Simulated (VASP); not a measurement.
# Ba (Fm-3m) in VASP: further runs

Runs on Ba. Level: PBE. Tasks: single point.

Everything below comes from runs of VASP 6.6.1. Logs are shortened: lines on timing, memory, paths and dates and some standing lists are left out, and cuts for length are marked.

### 1 The cell of the first run

Symmetry: Fm-3m, No. 225, cubic system. The conventional cell has a = 6.307 Å, b = 6.307 Å, c = 6.307 Å, α = 90.00°, β = 90.00°, γ = 90.00°. Within 5.8 Å of Ba (site symmetry m-3m) lie 12 Ba at 4.46 Å.

This isn't the form of Ba at room conditions, which is bcc.

### 2 Single point, PBE

INCAR reads:

```
SYSTEM = Ba
ALGO = Normal ; EDIFF = 1E-6
ENCUT = 500 ; GGA = PE
GGA_COMPAT = .False. ; ISIF = 2
ISMEAR = -1 ; LASPH = .True.
LCHARG = .False. ; LREAL = .False.
LWAVE = .False. ; NBANDS = 11
NELM = 120 ; PREC = Accurate
SIGMA = 0.15
```

KPOINTS reads:

```
k-points
0
Gamma
  4 4 4
  0 0 0
```

POSCAR reads:

```
Ba
1.0
    0.0000000000      3.1534919800      3.1534919800
    3.1534919800      0.0000000000      3.1534919800
    3.1534919800      3.1534919800      0.0000000000
Ba
1
Direct
    0.0000000000      0.0000000000      0.0000000000
```

Potentials or basis: VASP PAW PBE potentials, release 64 (Ba_sv).

Launch:

```
$ cat potpaw_PBE.64/Ba_sv/POTCAR > POTCAR
$ mpirun -np 1 vasp_std > vasp.out
```

OUTCAR:

```text
SYSTEM = Ba
   EDIFF = 1E-6
   ENCUT = 500
   GGA = PE
   ISIF = 2
   ISMEAR = -1
   LASPH = .True.
   LREAL = .False.
   NELM = 120
   PREC = Accurate

 ion  position               nearest neighbor table
   1  0.000  0.000  0.000-

  LATTYP: Found a face centered cubic cell.
 ALAT       =     6.3069839600

  Lattice vectors:

 A1 = (   0.0000000000,   3.1534919800,   3.1534919800)
 A2 = (   3.1534919800,   0.0000000000,   3.1534919800)
 A3 = (   3.1534919800,   3.1534919800,   0.0000000000)

Analysis of symmetry for initial positions (statically):
=====================================================================
 Subroutine PRICEL returns:
 Original cell was already a primitive cell.

 Routine SETGRP: Setting up the symmetry group for a
 face centered cubic supercell.

 Subroutine GETGRP returns: Found 48 space group operations
 (whereof 48 operations were pure point group operations)
 out of a pool of 48 trial point group operations.

The static configuration has the point symmetry O_h .

Analysis of symmetry for dynamics (positions and initial velocities):
=====================================================================
 Subroutine PRICEL returns:
 Original cell was already a primitive cell.

 Routine SETGRP: Setting up the symmetry group for a
 face centered cubic supercell.

 Subroutine GETGRP returns: Found 48 space group operations
 (whereof 48 operations were pure point group operations)
 out of a pool of 48 trial point group operations.

The dynamic configuration has the point symmetry O_h .

 Subroutine INISYM returns: Found 48 space group operations
 (whereof 48 operations are pure point group operations),
 and found     1 'primitive' translations

----------------------------------------------------------------------------------------

                                     Primitive cell

  volume of cell :      62.7199

  direct lattice vectors                    reciprocal lattice vectors
     0.000000000  3.153491980  3.153491980    -0.158554391  0.158554391  0.158554391
     3.153491980  0.000000000  3.153491980     0.158554391 -0.158554391  0.158554391
     3.153491980  3.153491980  0.000000000     0.158554391  0.158554391 -0.158554391

  length of vectors
     4.459711127  4.459711127  4.459711127     0.274624261  0.274624261  0.274624261

  position of ions in fractional coordinates (direct lattice)
     0.000000000  0.000000000  0.000000000

  ion indices of the primitive-cell ions
   primitive index   ion index
                 1           1

----------------------------------------------------------------------------------------

 KPOINTS: k-points

Automatic generation of k-mesh.
 Grid dimensions read from file:
 generate k-points for:    4    4    4

 Generating k-lattice:

  Cartesian coordinates                     Fractional coordinates (reciprocal lattice)
    -0.039638598  0.039638598  0.039638598     0.250000000  0.000000000  0.000000000
     0.039638598 -0.039638598  0.039638598     0.000000000  0.250000000  0.000000000
     0.039638598  0.039638598 -0.039638598     0.000000000  0.000000000  0.250000000

  Length of vectors
     0.068656065  0.068656065  0.068656065

  Shift w.r.t. Gamma in fractional coordinates (k-lattice)
     0.000000000  0.000000000  0.000000000

 Subroutine IBZKPT returns following result:
 ===========================================

 Found      8 irreducible k-points:

 Following reciprocal coordinates:
            Coordinates               Weight
  0.000000  0.000000  0.000000      1.000000
  0.250000  0.000000  0.000000      8.000000
  0.500000  0.000000  0.000000      4.000000
  0.250000  0.250000  0.000000      6.000000
  0.500000  0.250000  0.000000     24.000000
 -0.250000  0.250000  0.000000     12.000000
  0.500000  0.500000  0.000000      3.000000
 -0.250000  0.500000  0.250000      6.000000
   k-points           NKPTS =      8   k-points in BZ     NKDIM =      8   number of bands    NBANDS=     11
   number of dos      NEDOS =    301   number of ions     NIONS =      1
   total plane-waves  NPLWV =  46656
   dimension x,y,z NGX =    36 NGY =   36 NGZ =   36
   dimension x,y,z NGXF=    72 NGYF=   72 NGZF=   72
   ions per type =               1
   NGX,Y,Z   is equivalent  to a cutoff of  13.42, 13.42, 13.42 a.u.
   NGXF,Y,Z  is equivalent  to a cutoff of  26.84, 26.84, 26.84 a.u.
 SYSTEM =  Ba
   PREC   = accura    normal or accurate (medium, high low for compatibility)
   ISTART =      0    job   : 0-new  1-cont  2-samecut
   ICHARG =      2    charge: 1-file 2-atom 10-const
   ISPIN  =      1    spin polarized calculation?
   LNONCOLLINEAR =      F non collinear calculations
   LSORBIT =      F    spin-orbit coupling
   LASPH  =      T    aspherical Exc in radial PAW
   ENCUT  =  500.0 eV  36.75 Ry    6.06 a.u.   8.13  8.13  8.13*2*pi/ulx,y,z
   NELM   =    120;   NELMIN=  2; NELMDL= -5     # of ELM steps
   EDIFF  = 0.1E-05   stopping-criterion for ELM
   LREAL  =      F    real-space projection
   EDIFFG = 0.1E-04   stopping-criterion for IOM
   NSW    =      0    number of steps for IOM
   IBRION =     -1    ionic relax: 0-MD 1-quasi-New 2-CG
   NFREE  =      0    steps in history (QN), initial steepest desc. (CG)
   ISIF   =      2    stress and relaxation
   ISYM   =      2    0-nonsym 1-usesym 2-fastsym
   POTIM  = 0.5000    time-step for ionic-motion
   TEBEG  =    0.0;   TEEND  =   0.0 temperature during run
   PSTRESS=    0.0 pullay stress
   NELECT =      10.0000    total number of electrons
   NUPDOWN=      -1.0000    fix difference up-down
   EMIN   =  10.00;   EMAX   =-10.00  energy-range for DOS
   EFERMI =   0.00;   METHOD = LEGACY
   ISMEAR =    -1;   SIGMA  =   0.15  broadening in eV -4-tet -1-fermi 0-gaus
   EFERMI_NEDOS =   21; number of points for ismear=-14 and -15
   IALGO  =     38    algorithm
   IMIX   =      4    mixing-type and parameters
     AMIX     =   0.40;   BMIX     =  1.00
     AMIX_MAG =   1.60;   BMIX_MAG =  1.00
  volume/ion in A,a.u.               =      62.72       423.25
  Fermi-wavevector in a.u.,A,eV,Ry     =   0.887714  1.677536 10.721884  0.788036
  Thomas-Fermi vector in A             =   2.009049
   LORBIT       =      0    0 simple, 1 ext, 2 COOP (PROOUT), +10 PAW based schemes
   GGA     = PE    functional components
   LHFCALC =     F    Hartree Fock is set to
   AEXX    =    0.0000 exact exchange contribution
   IVDW    =     0    specifies the selected vdW correction
   LEPSILON=     F    determine dielectric tensor
   LRPA    =     F    only Hartree local field effects (RPA)
 non-spin polarized calculation
  energy-cutoff  :      500.00
  volume of cell :       62.72
 maximum number of plane-waves:      1639
 NGX is ok and might be reduce to    36

 number of electron      10.0000000 magnetization

 number of electron       9.9999999 magnetization

 Free energy of the ion-electron system (eV)
  ---------------------------------------------------
  ext. energy  EPLUGINS =         0.00000000
  ---------------------------------------------------
  free energy    TOTEN  =        -1.95247353 eV

  energy without entropy =       -1.84266276  energy(sigma->0) =       -1.89756814

 E-fermi :   1.6558     XC(G=0):  -7.4231

 val. band max:        1.6185450920   @ k =  -0.2500   0.5000   0.2500
 cond. band min:       1.9893211830   @ k =   0.5000   0.2500   0.0000
 fundamental gap:      0.3707760909
 Fermi energy:         1.6557508139

 k-point     1 :       0.0000    0.0000    0.0000
  band No.  band energies     occupation
      1     -27.1939      2.00000
      2     -12.1461      2.00000
      3     -12.1461      2.00000
      4     -12.1461      2.00000
      5      -1.0961      2.00000
      6       3.4730      0.00001
      7       3.4730      0.00001
      8       3.4730      0.00001
      9       5.0478      0.00000
     10       5.0478      0.00000
     11       7.7014      0.00000

 k-point     2 :       0.2500    0.0000    0.0000
  band No.  band energies     occupation
      1     -27.1735      2.00000
      2     -12.3880      2.00000
      3     -12.1771      2.00000
      4     -12.1771      2.00000
      5      -0.1359      1.99999
      6       2.6884      0.00205
      7       3.6486      0.00000
      8       3.6486      0.00000
      9       4.9899      0.00000
     10       4.9899      0.00000
     11       7.8565      0.00000

 k-point     3 :       0.5000    0.0000    0.0000
  band No.  band energies     occupation
      1     -27.1530      2.00000
      2     -12.6131      2.00000
      3     -12.2076      2.00000
      4     -12.2076      2.00000
      5       0.7359      1.99567
      6       2.7640      0.00124
      7       3.3258      0.00003
      8       3.3258      0.00003
      9       6.2483      0.00000
     10       6.2483      0.00000
     11       7.5547      0.00000

 k-point     4 :       0.2500    0.2500    0.0000
  band No.  band energies     occupation
      1     -27.1668      2.00000
      2     -12.3778      2.00000
      3     -12.2307      2.00000
      4     -12.2307      2.00000
      5       0.1686      1.99990
      6       2.2568      0.03572
      7       3.3973      0.00002
      8       4.3522      0.00000
      9       4.3522      0.00000
     10       5.5752      0.00000
     11      10.0167      0.00000

 k-point     5 :       0.5000    0.2500    0.0000
  band No.  band energies     occupation
      1     -27.1463      2.00000
      2     -12.5333      2.00000
      3     -12.3318      2.00000
      4     -12.2610      2.00000
      5       1.2826      1.84655
      6       1.9893      0.19527
      7       2.8152      0.00088
      8       4.2860      0.00000
      9       6.1461      0.00000
     10       6.3572      0.00000
     11       7.3727      0.00000

 k-point     6 :      -0.2500    0.2500    0.0000
  band No.  band energies     occupation
      1     -27.1531      2.00000
      2     -12.4837      2.00000
      3     -12.3428      2.00000
      4     -12.2081      2.00000
      5       1.1047      1.95049
      6       2.4333      0.01115
      7       2.5711      0.00446
      8       4.0401      0.00000
      9       4.7877      0.00000
     10       6.7183      0.00000
     11       8.1817      0.00000

 k-point     7 :       0.5000    0.5000    0.0000
  band No.  band energies     occupation
      1     -27.1395      2.00000
      2     -12.5829      2.00000
      3     -12.3132      2.00000
      4     -12.3132      2.00000
      5       0.8708      1.98939
      6       1.5167      1.43293
      7       3.7795      0.00000
      8       6.2673      0.00000
      9       6.6149      0.00000
     10       6.6149      0.00000
     11       7.3750      0.00000

 k-point     8 :      -0.2500    0.5000    0.2500
  band No.  band energies     occupation
      1     -27.1395      2.00000
      2     -12.4511      2.00000
      3     -12.4511      2.00000
      4     -12.3203      2.00000
      5       1.6185      1.12339
      6       2.4095      0.01306
      7       2.4095      0.01306
      8       3.9339      0.00000
      9       6.6224      0.00000
     10       7.4962      0.00000
     11       7.4988      0.00000

------------------------ aborting loop because EDIFF is reached ----------------------------------------

  FORCE on cell =-STRESS in cart. coord.  units (eV):
  Direction    XX          YY          ZZ          XY          YZ          ZX
  --------------------------------------------------------------------------------------
  -------------------------------------------------------------------------------------
  Total        0.1839015      0.1839015      0.1839015      0.0000000      0.0000000     -0.0000000
  in kB        4.6977579      4.6977579      4.6977579      0.0000000      0.0000000     -0.0000000
  external PRESSURE =       4.6977579 kB  Pullay stress =       0.0000000 kB

 VOLUME and BASIS-vectors are now :
 -----------------------------------------------------------------------------
  energy-cutoff  :      500.00
  volume of cell :       62.72
      direct lattice vectors                 reciprocal lattice vectors
     0.000000000  3.153491980  3.153491980    -0.158554391  0.158554391  0.158554391
     3.153491980  0.000000000  3.153491980     0.158554391 -0.158554391  0.158554391
     3.153491980  3.153491980  0.000000000     0.158554391  0.158554391 -0.158554391

 POSITION                                       TOTAL-FORCE (eV/Angst)
 -----------------------------------------------------------------------------------
      0.00000      0.00000      0.00000         0.000000      0.000000     -0.000000
 -----------------------------------------------------------------------------------
    total drift:                               -0.000000     -0.000000     -0.000000

  FREE ENERGIE OF THE ION-ELECTRON SYSTEM (eV)
  ---------------------------------------------------
  free  energy   TOTEN  =        -1.9524735265 eV

  energy  without entropy=       -1.8426627616  energy(sigma->0) =       -1.89756814
```

Wall time 8.9 s (1 thread of AMD EPYC 7R13 (Zen 3), shared host); peak memory 0.16 GiB.

Results:

- Free energy: -1.9525 eV
- Pressure: 0.5 GPa
- Band gap on the k mesh: zero (bands 5 and 6 overlap by 0.10 eV)

Levels at points of the mesh, in eV from the Fermi level:
| k point | band 2 | band 3 | band 4 | band 5 | band 6 | band 7 | band 8 | band 9 |
| --- | --- | --- | --- | --- | --- | --- | --- | --- |
| (0.00, 0.00, 0.00) | -13.80 | -13.80 | -13.80 | -2.75 | 1.82 | 1.82 | 1.82 | 3.39 |
| (0.50, 0.00, 0.00) | -14.27 | -13.86 | -13.86 | -0.92 | 1.11 | 1.67 | 1.67 | 4.59 |
| (0.50, 0.50, 0.00) | -14.24 | -13.97 | -13.97 | -0.78 | -0.14 | 2.12 | 4.61 | 4.96 |

Caveat: the k points lie up to 0.43 Å⁻¹ apart; spin-orbit coupling is left out, which moves the levels of the heavy elements.

### 3 Single point, PBE, non-collinear spin, zero start, spin-orbit coupling

INCAR reads:

```
  PREC = Accurate
  ENCUT = 500
  EDIFF = 1E-6
  ISMEAR = -1
  SIGMA = 0.15
  LREAL = False
  LASPH = True
  NELM = 200
  ALGO = Normal
  ISIF = 2
  LWAVE = False
  LCHARG = False
  MAGMOM = 0 0 0
  LORBIT = 11
  LSORBIT = True
  GGA_COMPAT = False
  LORBMOM = True
  GGA = PE
  NBANDS = 21
```

KPOINTS reads:

```
regular mesh
0
Gamma
  4 4 4
```

POSCAR is that of step 2.

Potentials or basis: VASP PAW PBE potentials, release 64 (Ba_sv).

Launch:

```
$ cat potpaw_PBE.64/Ba_sv/POTCAR > POTCAR
$ mpirun -np 1 vasp_ncl > vasp.out
```

It took 37 s on 1 thread of AMD EPYC 7R13 (Zen 3), shared host; peak memory 0.32 GiB.

Results (log left out):

| Property | Result |
| --- | --- |
| Free energy | -2.1514 eV |
| Pressure | 0.4 GPa |
| Net moment | 0.00 μB per cell |
| Valence electrons inside the program's atomic spheres | Ba 7.89 |

Moments on the atoms (μB; x, y, z):
```
Ba  0.00 0.00 0.00
```

Caveat: the k points lie up to 0.43 Å⁻¹ apart.

The gap in the log of VASP goes by the Fermi energy; the results here count the filled bands.